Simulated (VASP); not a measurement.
A run of VASP 6.6.1:

INCAR

```
SYSTEM = GaSb
ALGO     = Normal         ! electronic algorithm
EDIFF    = 1E-6           ! SCF threshold, eV
ENCUT    = 520            ! plane-wave cutoff, eV
GGA      = PE             ! functional
ISIF     = 2              ! what is computed and relaxed
ISMEAR   = 0              ! smearing method
LASPH    = .True.         ! aspherical terms in the spheres
LCHARG   = .False.        ! write CHGCAR
LREAL    = .False.        ! projectors in reciprocal space
LWAVE    = .False.        ! write WAVECAR
NBANDS   = 66             ! bands
NELM     = 60             ! most SCF steps
PREC     = Accurate       ! precision mode
SIGMA    = 0.05           ! smearing width, eV
```

KPOINTS

```
k-points
0
Gamma
  1 1 11
  0 0 0
```

Contents of POSCAR:

```
GaSb
1.0
   16.0000000000      0.0000000000      0.0000000000
    0.0000000000     16.6000000000      0.0000000000
    0.0000000000      0.0000000000      4.3757281186
Ga Sb
6 6
Direct
    0.6920696250      0.5673808447      0.5000000000
    0.5354930321      0.6940154099      0.0000000000
    0.3434234071      0.6266345652      0.5000000000
    0.3079303750      0.4326191553      0.0000000000
    0.4645069679      0.3059845901      0.5000000000
    0.6565765929      0.3733654348      0.0000000000
    0.6899338463      0.6536129353      0.0000000000
    0.4569454924      0.7353486710      0.5000000000
    0.2670116461      0.5817357357      0.0000000000
    0.3100661537      0.3463870647      0.5000000000
    0.5430545076      0.2646513290      0.0000000000
    0.7329883539      0.4182642643      0.5000000000
```

Potentials or basis: VASP PAW PBE potentials, release 64 (Ga_d, Sb).

Run with:

```bash
$ cat potpaw_PBE.64/Ga_d/POTCAR potpaw_PBE.64/Sb/POTCAR > POTCAR
$ mpirun -np 1 vasp_std > vasp.out
```

Hardware: 1 thread of AMD EPYC 7R13, with other jobs on the host.

**Question.** How long does it take, and how much memory?

**Answer.** Run time: 35 min on 1 thread of AMD EPYC 7R13 (shared host), peak memory 1.2 GiB. Counts: scf iterations 22, k points 6.
